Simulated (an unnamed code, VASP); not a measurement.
**HgPd in VASP and in the unnamed code**

```
CELL_PARAMETERS angstrom
2.99158 0.00000 0.00000
0.00000 2.99158 0.00000
0.00000 0.00000 3.67548
ATOMIC_POSITIONS crystal
Hg 0.00000 0.00000 0.00000
Pd 0.50000 0.50000 0.50000
```

Alike in both runs: functional LDA; k mesh 14 × 14 × 12; occupations fermi-dirac, width 0.15 eV; no spin polarisation.

The unnamed code relaxed the structure, and its values are those at the end. VASP's run is a single point on that final structure, the one shown.

```csv
,VASP,unnamed code
version,VASP 6.6.1,unnamed code
potentials or method,"VASP PAW LDA potentials, release 64 (Hg, Pd)","scalar-relativistic, plane waves, PAW"
plane-wave cutoff (eV),520,420
valence electrons in the cell,22,38
```

```csv
,VASP,unnamed code,unnamed code less VASP
gap on the k mesh at the Fermi level (eV),none,none,-
pressure (GPa),1.7,0.0,-1.74
```

LDA's correlation is that of Perdew and Zunger in VASP and of Perdew and Wang (1992) in the unnamed code. A gap of «none» marks a metal or a gap that the smearing closes. VASP's potentials hold 22 valence electrons a cell and the unnamed code's 38, so a difference there can come from the potentials and not from the codes.

Neither program's run includes spin-orbit coupling.

How long it took:

- unnamed code: 37 s of wall time on 1 thread of an Arm Neoverse V2, started by `dft run input.yaml --threads 1 --pin off --max-ram 3072MiB --backend cpu --events-out ev --progress --plain --runs-dir out`.

Each run was timed once on a host shared with other jobs, which can slow it. The unnamed code's time covers its whole relaxation, of 5 steps. The unnamed code was a development build.
